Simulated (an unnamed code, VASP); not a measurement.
P: VASP beside the unnamed code

```
P
1.0
     4.84214    0.00000    0.00000
    -2.42107    4.19342    0.00000
     0.00000    0.00000    6.45965
P
8
Direct
  0.97794 0.71112 0.75000
  0.28888 0.26682 0.75000
  0.73318 0.02206 0.75000
  0.73318 0.71112 0.25000
  0.28888 0.02206 0.25000
  0.97794 0.26682 0.25000
  0.33333 0.66667 0.50000
  0.33333 0.66667 0.00000
```

Alike in both runs: functional PBE; k mesh 6 × 6 × 4; occupations gaussian, width 0.1 eV; no spin polarisation.

The unnamed code relaxed the structure, and its values are those at the end. VASP's run is a single point on that final structure, the one shown.

|  | VASP | unnamed code |
| --- | --- | --- |
| version | VASP 6.6.1 | unnamed code |
| potentials or method | VASP PAW PBE potentials, release 64 (P) | scalar-relativistic, plane waves, PAW |
| plane-wave cutoff (eV) | 520 | 420 |
| valence electrons in the cell | 40 | 40 |

|  | VASP | unnamed code | unnamed code less VASP |
| --- | --- | --- | --- |
| gap on the k mesh at the Fermi level (eV) | none | none | - |
| pressure (GPa) | 0.0 | 0.2 | +0.25 |
| rms of the force components (eV/Å) | 0.022 | 0.002 | -0.0198 |

A gap of «none» marks a metal or a gap that the smearing closes.

Time and hardware:

- unnamed code: 292 s of wall time on 1 thread of an Intel Xeon at 2.5 GHz (Skylake/Cascade Lake), started by `dft run input.yaml --threads 1 --pin off --max-ram 2560MiB --backend cpu --events-out ev --progress --plain --runs-dir out`.

Each run was timed once on a host shared with other jobs, which can slow it. The unnamed code's time covers its whole relaxation, of 15 steps. The unnamed code was a development build.
